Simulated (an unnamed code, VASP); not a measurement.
NaCdCl3 in VASP and in the unnamed code

The input POSCAR:

```
NaCdCl3
1.0
    5.2706511437      0.0000000000      0.0000000000
    0.0000000000      5.2706511437      0.0000000000
    0.0000000000      0.0000000000      5.2706511437
Na Cd Cl
1 1 3
Direct
    0.0000000000      0.0000000000      0.0000000000
    0.5000000000      0.5000000000      0.5000000000
    0.5000000000      0.5000000000      0.0000000000
    0.5000000000      0.0000000000      0.5000000000
    0.0000000000      0.5000000000      0.5000000000
```

File INCAR.step1:

```
SYSTEM = NaCdCl3
PREC = Accurate
ENCUT = 520
ISMEAR = 0
SIGMA = 0.01
LREAL = .FALSE.
LASPH = .TRUE.
NELM = 100
NBANDS = 28
GGA = PE
ALGO = Normal
EDIFF = 1E-4
LWAVE = .TRUE.
LCHARG = .FALSE.
```

Contents of INCAR.step2:

```
SYSTEM = NaCdCl3
PREC = Accurate
ENCUT = 520
EDIFF = 1E-6
ISMEAR = 0
SIGMA = 0.01
LREAL = .FALSE.
LASPH = .TRUE.
NELM = 100
ALGO = Normal
ISIF = 2
LWAVE = .FALSE.
LCHARG = .FALSE.
METAGGA = R2SCAN
LMIXTAU = .TRUE.
NBANDS = 28
ISTART = 1
```

KPOINTS

```
Automatic mesh
0
G
  6 6 6
  0 0 0
```

Input for the unnamed code:

```yaml
crystal:
  lattice:
    - [5.2706511437, 0.0, 0.0]
    - [0.0, 5.2706511437, 0.0]
    - [0.0, 0.0, 5.2706511437]
  atoms:
    - { symbol: Na, position: [0.0, 0.0, 0.0] }
    - { symbol: Cd, position: [0.5, 0.5, 0.5] }
    - { symbol: Cl, position: [0.5, 0.5, 0.0] }
    - { symbol: Cl, position: [0.5, 0.0, 0.5] }
    - { symbol: Cl, position: [0.0, 0.5, 0.5] }
kpoints:
  mp_grid: { grid: [6, 6, 6] }
  band_path:
    path: [[0.0, 0.0, 0.0], [0.0, 0.5, 0.0], [0.5, 0.5, 0.0], [0.5, 0.5, 0.5]]
    npoints: 1
hamiltonian:
  xc: r2scan
scf:
  occupations: { method: fixed }
  n_extra_bands: 5
output:
  forces: true
  stress: true
  eigenvalues: true
```

Change from the starting cell: hydrostatic strain +2.0%.

Alike in both runs: task single point; functional r2SCAN; k mesh 6 × 6 × 6; no spin polarisation.

|  | VASP | unnamed code |
| --- | --- | --- |
| version | VASP 6.6.1 | unnamed code |
| potentials or method | VASP PAW PBE potentials, release 64 (Na_pv, Cd, Cl) | plane waves, PAW |
| plane-wave cutoff (eV) | 520 | 500 |
| occupations | gaussian, width 0.01 eV | fixed |
| valence electrons in the cell | 40 | 50 |

The unnamed code gave:

```
gap on the k mesh at the Fermi level (eV) : 2.49
pressure (GPa)                            : -1.8
```

Question: Which values does VASP return?

Answer: gap on the k mesh at the Fermi level (eV): 2.46; pressure (GPa): -1.7.

VASP's potentials were made for PBE, not for r2SCAN. VASP's potentials hold 40 valence electrons a cell and the unnamed code's 50, so a difference there can come from the potentials and not from the codes.

Time and hardware:

|  | VASP | unnamed code |
| --- | --- | --- |
| wall time | not given | 7.2 s |
| run on | 1 core | 2 threads |
| processor | AMD EPYC 9R45 (Zen 5) | not recorded |
| launch command | `mpirun -np 1 vasp_std > vasp.out` | `dft run input.yaml --threads 2 --pin off --max-ram 2211MiB --backend cpu --events-out ev --progress --plain --runs-dir out` |

Each time is that of a single run on a shared host, so it is rough. A run may also have computed things that aren't shown. The unnamed code was a development build.
